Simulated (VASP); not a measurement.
# HfPb4O (P6/mmm) in VASP: notebook, part 2 of 2

VASP 6.6.1.

**3. Single point, PBE**

This run uses another cell than the first one, of 25.29 Å³/atom.

Contents of INCAR:

```
SYSTEM = HfPb4O
ALGO = Normal
EDIFF = 1E-6
ENCUT = 520
GGA = PE
ISIF = 2
ISMEAR = 0
LASPH = .TRUE.
LCHARG = .FALSE.
LREAL = .FALSE.
LWAVE = .FALSE.
NBANDS = 45
NELM = 60
PREC = Accurate
SIGMA = 0.1
```

Contents of KPOINTS:

```
k-points
0
G
  6 6 4
  0 0 0
```

Contents of POSCAR:

```
HfPb4O
1.0
    5.4239811119      0.0000000032      0.0000000000
   -2.7119905587      4.6973054310      0.0000000000
    0.0000000000      0.0000000000      5.9559542598
Hf Pb O
1 4 1
Direct
    0.0000000000      0.0000000000      0.0000000000
    0.3333333333      0.6666666667      0.7474195027
    0.3333333333      0.6666666667      0.2525804973
    0.6666666667      0.3333333333      0.2525804973
    0.6666666667      0.3333333333      0.7474195027
    0.0000000000      0.0000000000      0.5000000000
```

Potentials or basis: VASP PAW PBE potentials, release 64 (Hf_pv, Pb_d, O).

Run with:

```
$ cat potpaw_PBE.64/Hf_pv/POTCAR potpaw_PBE.64/Pb_d/POTCAR potpaw_PBE.64/O/POTCAR > POTCAR
$ mpirun -np 1 vasp_std > vasp.out
```

Wall time 88 s (1 thread of Intel Xeon 6975P-C (Granite Rapids), shared host); peak memory 0.33 GiB.

The run converged. Its results:

* Free energy: -26.9489 eV
* Pressure: -0.4 GPa
* Largest force: 0.010 eV/Å
* Band gap on the k mesh: zero (bands 36 and 37 overlap by 0.64 eV)

Forces in eV/Å, atoms in the order of the input:
```
Hf   0.000  0.000  0.000
Pb   0.000  0.000 -0.010
Pb   0.000  0.000  0.010
Pb   0.000  0.000  0.010
Pb   0.000  0.000 -0.010
O    0.000  0.000  0.000
```

Stress tensor (GPa, compression positive):
```
-0.46  0.00  0.00
 0.00 -0.46  0.00
 0.00  0.00 -0.17
```

Levels at points of the mesh, in eV from the Fermi level:
```tsv
k point	band 32	band 33	band 34	band 35	band 36	band 37	band 38	band 39	band 40	band 41
(0.00, 0.00, 0.00)	-1.76	-1.76	-1.58	-0.67	0.12	0.12	0.56	0.56	1.20	1.34
(0.50, 0.00, 0.00)	-2.36	-1.96	-1.45	-0.76	-0.66	0.08	1.31	1.44	1.96	2.00
(0.00, 0.00, 0.50)	-1.89	-1.89	-1.06	-1.06	-0.33	0.75	0.75	0.75	1.05	1.05
(0.50, 0.00, 0.50)	-1.32	-1.07	-0.25	-0.14	0.18	0.34	1.03	1.65	2.09	2.64
```

Caveat: spin-orbit coupling is left out, which moves the levels of the heavy elements.

**4. Relaxation of cell and atoms, PBE**

Contents of INCAR:

```
  PREC = Accurate
  ENCUT = 600
  EDIFF = 1E-6
  ISMEAR = 0
  SIGMA = 0.1
  LREAL = F
  LASPH = T
  NELM = 80
  ALGO = Normal
  ISIF = 3
  LWAVE = F
  LCHARG = F
  GGA = PE
  IBRION = 2
  NSW = 90
  EDIFFG = -0.04
```

Contents of KPOINTS:

```
Automatic mesh
0
Gamma
  6 6 4
```

Contents of POSCAR:

```
HfPb4O
1.0
    4.9579283700      0.0000000000      0.0000000000
   -2.4789641900      4.2936919200      0.0000000000
    0.0000000000      0.0000000000      6.9567938500
Hf Pb O
1 4 1
Direct
    0.0000000000      0.0000000000      0.0000000000
    0.3333333300      0.6666666700      0.8041344900
    0.3333333300      0.6666666700      0.1958655100
    0.6666666700      0.3333333300      0.1958655100
    0.6666666700      0.3333333300      0.8041344900
    0.0000000000      0.0000000000      0.5000000000
```

Run with:

```
$ cat potpaw_PBE.64/Hf_pv/POTCAR potpaw_PBE.64/Pb_d/POTCAR potpaw_PBE.64/O/POTCAR > POTCAR
$ mpirun -np 1 vasp_std > vasp.out
```

It took 23 min on 1 thread of Intel Xeon 6975P-C (Granite Rapids), shared host; peak memory 0.4 GiB.

Results (log left out):

```
Free energy                           : -26.9462 eV
Relaxed volume                        : 25.16 Å³/atom
Relaxed cell                          : a = 5.410 Å, b = 5.410 Å, c = 5.956 Å, α = 90.00°, β = 90.00°, γ = 120.00°
Space group after relaxing (to 0.1 Å) : P6/mmm (No. 191)
Energy gained by relaxing             : 634.4 meV/atom
Ionic steps                           : 17
Pressure after relaxing               : -0.1 GPa
Largest force after relaxing          : 0.009 eV/Å
Band gap on the k mesh                : zero (bands 36 and 37 overlap by 0.64 eV)
```

Forces in eV/Å, atoms in the order of the input:
```
Hf   0.000  0.000  0.000
Pb   0.000  0.000 -0.009
Pb   0.000  0.000  0.009
Pb   0.000  0.000  0.009
Pb   0.000  0.000 -0.009
O    0.000  0.000  0.000
```

The path:
```
step  energy change (eV)  largest force (eV/Å)  pressure (GPa)  volume (Å³)
   1              0.0000                3.6392           14.96       148.09
   2             -1.6584                0.1656           -5.41       203.14
   3             -2.0349                0.8373           -1.76       182.08
   4             -2.2767                0.8257           -1.58       176.31
   5             -3.0140                0.7568           -0.39       159.51
   6             -1.9519                4.1251           16.38       128.13
   7             -3.0984                0.9760            0.82       154.58
   8             -3.5014                0.2046            4.57       141.09
   9             -3.5711                0.4055            4.34       141.14
  10             -3.5711                0.4250            4.34       141.14
  11             -3.6545                0.3628            2.80       144.04
  12             -3.7474                0.2564           -0.28       151.22
  13             -3.7494                0.2382           -0.74       152.44
  14             -3.7716                0.2142           -0.66       152.23
  15             -3.8059                0.0076           -0.29       151.53
  16             -3.8059                0.0147           -0.28       151.51
  17             -3.8065                0.0088           -0.08       150.98
```

Final structure:
```yaml
crystal:
  lattice:
    - [5.41012, 0.00000, 0.00000]
    - [-2.70506, 4.68530, 0.00000]
    - [0.00000, 0.00000, 5.95628]
  atoms:
    - { symbol: Hf, position: [0.00000, 0.00000, 0.00000] }
    - { symbol: Pb, position: [0.33333, 0.66667, 0.74735] }
    - { symbol: Pb, position: [0.33333, 0.66667, 0.25266] }
    - { symbol: Pb, position: [0.66667, 0.33333, 0.25266] }
    - { symbol: Pb, position: [0.66667, 0.33333, 0.74735] }
    - { symbol: O, position: [0.00000, 0.00000, 0.50000] }
```

Levels at points of the mesh, in eV from the Fermi level:
| k point | band 32 | band 33 | band 34 | band 35 | band 36 | band 37 | band 38 | band 39 | band 40 | band 41 |
| --- | --- | --- | --- | --- | --- | --- | --- | --- | --- | --- |
| (0.00, 0.00, 0.00) | -1.77 | -1.77 | -1.58 | -0.66 | 0.11 | 0.11 | 0.54 | 0.54 | 1.20 | 1.35 |
| (0.50, 0.00, 0.00) | -2.37 | -1.97 | -1.48 | -0.76 | -0.66 | 0.08 | 1.30 | 1.45 | 1.97 | 2.02 |
| (0.00, 0.00, 0.50) | -1.91 | -1.91 | -1.08 | -1.08 | -0.34 | 0.72 | 0.75 | 0.75 | 1.06 | 1.06 |
| (0.50, 0.00, 0.50) | -1.32 | -1.08 | -0.25 | -0.15 | 0.18 | 0.33 | 1.04 | 1.63 | 2.10 | 2.64 |

Caveat: spin-orbit coupling is left out, which moves the levels of the heavy elements.

**5. Single point, PBE**

This run uses another cell than the first one, of 25.19 Å³/atom.

Contents of INCAR:

```
SYSTEM = HfPb4O
PREC = Accurate
ENCUT = 520
EDIFF = 1E-7
ISMEAR = 0
SIGMA = 0.1
LREAL = .False.
LASPH = .True.
NELM = 100
ALGO = Normal
ISIF = 2
LWAVE = .False.
LCHARG = .False.
GGA = PE
NBANDS = 45
```

Contents of KPOINTS:

```
Automatic mesh
0
Gamma
  12 12 6
  0 0 0
```

Contents of POSCAR:

```
HfPb4O
1.0
    5.4028931867      0.0000000000      0.0000000000
   -2.7014465934      4.6790427536      0.0000000000
    0.0000000000      0.0000000000      5.9780013862
Hf Pb O
1 4 1
Direct
    0.0000000000      0.0000000000      0.0000000000
    0.3333333333      0.6666666667      0.7472374755
    0.3333333333      0.6666666667      0.2527625245
    0.6666666667      0.3333333333      0.2527625245
    0.6666666667      0.3333333333      0.7472374755
    0.0000000000      0.0000000000      0.5000000000
```

Run with:

```
$ cat potpaw_PBE.64/Hf_pv/POTCAR potpaw_PBE.64/Pb_d/POTCAR potpaw_PBE.64/O/POTCAR > POTCAR
$ mpirun -np 1 vasp_std > vasp.out
```

Run time: 4.6 min. Hardware: 1 thread of Intel Xeon 6975P-C (Granite Rapids), shared host; peak memory 0.56 GiB.

The run converged. Its results:

| Item | Value |
| --- | --- |
| Free energy | -26.8549 eV |
| Pressure | -0.2 GPa |
| Largest force | 0.005 eV/Å |
| Band gap on the k mesh | zero (bands 36 and 37 overlap by 0.78 eV) |

Forces in eV/Å, atoms in the order of the input:
```
Hf   0.000  0.000  0.000
Pb   0.000  0.000  0.005
Pb   0.000  0.000 -0.005
Pb   0.000  0.000 -0.005
Pb   0.000  0.000  0.005
O    0.000  0.000  0.000
```

Levels at points of the mesh, in eV from the Fermi level:
| k point | band 32 | band 33 | band 34 | band 35 | band 36 | band 37 | band 38 | band 39 | band 40 | band 41 |
| --- | --- | --- | --- | --- | --- | --- | --- | --- | --- | --- |
| (0.00, 0.00, 0.00) | -1.76 | -1.76 | -1.57 | -0.60 | 0.12 | 0.12 | 0.54 | 0.54 | 1.21 | 1.38 |
| (0.50, 0.00, 0.00) | -2.33 | -1.96 | -1.48 | -0.75 | -0.65 | 0.12 | 1.32 | 1.47 | 1.97 | 2.07 |
| (0.00, 0.00, 0.50) | -1.89 | -1.89 | -1.06 | -1.06 | -0.36 | 0.68 | 0.75 | 0.75 | 1.10 | 1.10 |
| (0.50, 0.00, 0.50) | -1.29 | -1.07 | -0.23 | -0.15 | 0.21 | 0.32 | 1.04 | 1.60 | 2.13 | 2.63 |

Caveat: spin-orbit coupling is left out, which moves the levels of the heavy elements.

**6. Overview**

```tsv
task	cell	k mesh	cutoff (eV)	gap on the mesh (eV)	pressure (GPa)	largest force (eV/Å)
single point	a = 4.958, b = 4.958, c = 6.957 Å, angles 90.0, 90.0, 120.0°, 6 atoms, atomic positions A	6 × 6 × 4	520	none	14.9	3.64
single point	a = 5.424, b = 5.424, c = 5.956 Å, angles 90.0, 90.0, 120.0°, 6 atoms, atomic positions B	6 × 6 × 4	520	none	-0.4	0.01
relaxation of cell and atoms	relaxed from a = 4.958, b = 4.958, c = 6.957 Å, angles 90.0, 90.0, 120.0°, 6 atoms, atomic positions A	6 × 6 × 4	600	none	-0.1	0.01
single point	a = 5.403, b = 5.403, c = 5.978 Å, angles 90.0, 90.0, 120.0°, 6 atoms, atomic positions C	12 × 12 × 6	520	none	-0.2	-
```

Alike in all rows: level PBE; potentials or basis VASP PAW PBE potentials, release 64 (Hf_pv, Pb_d, O); no spin polarisation; smearing gaussian 0.1 eV.

Caveats: spin-orbit coupling is left out, which moves the levels of the heavy elements; the cell stands under pressure (at least some runs); forces of over 1 eV/Å act on the atoms, so gaps and moduli don't describe the material at rest (at least some runs).

Absolute energies hang on the potentials; compare differences alone.
